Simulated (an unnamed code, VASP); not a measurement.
# W: VASP beside the unnamed code

```xyz
12
Lattice="2.7209 1.5709 9.1582 -2.7209 1.5709 9.1582 0.0000 -3.1418 9.1582" Properties=species:S:1:pos:R:3 pbc="T T T"
W    -1.3715    0.7918    5.8684
W     0.0000   -1.5837    5.8684
W     1.3715    0.7918    5.8684
W     1.3715   -0.7918   21.6063
W    -1.3715   -0.7918   21.6063
W     0.0000    1.5837   21.6063
W    -1.3603    0.7854   10.2669
W     0.0000   -1.5708   10.2669
W     1.3603    0.7854   10.2669
W     1.3603   -0.7854   17.2078
W    -1.3603   -0.7854   17.2078
W     0.0000    1.5708   17.2078
```

Alike in both runs: functional PBE; k mesh 3 × 3 × 3; occupations gaussian, width 0.1 eV; no spin polarisation.

The unnamed code relaxed the structure, and its values are those at the end. VASP's run is a single point on that final structure, the one shown.

|  | VASP | unnamed code |
| --- | --- | --- |
| version | VASP 6.6.1 | unnamed code |
| potentials or method | VASP PAW PBE potentials, release 64 (W_sv) | scalar-relativistic, plane waves, PAW |
| plane-wave cutoff (eV) | 520 | 420 |
| valence electrons in the cell | 168 | 168 |

The unnamed code gave:

* gap on the k mesh at the Fermi level (eV): none
* pressure (GPa): -0.1
* rms of the force components (eV/Å): 0.005

Estimate VASP's values.

gap on the k mesh at the Fermi level (eV): none; pressure (GPa): 0.4; rms of the force components (eV/Å): 0.012.

A gap of «none» marks a metal or a gap that the smearing closes.

The k mesh is coarse, so the values compare programs but aren't converged. Neither program's run includes spin-orbit coupling.
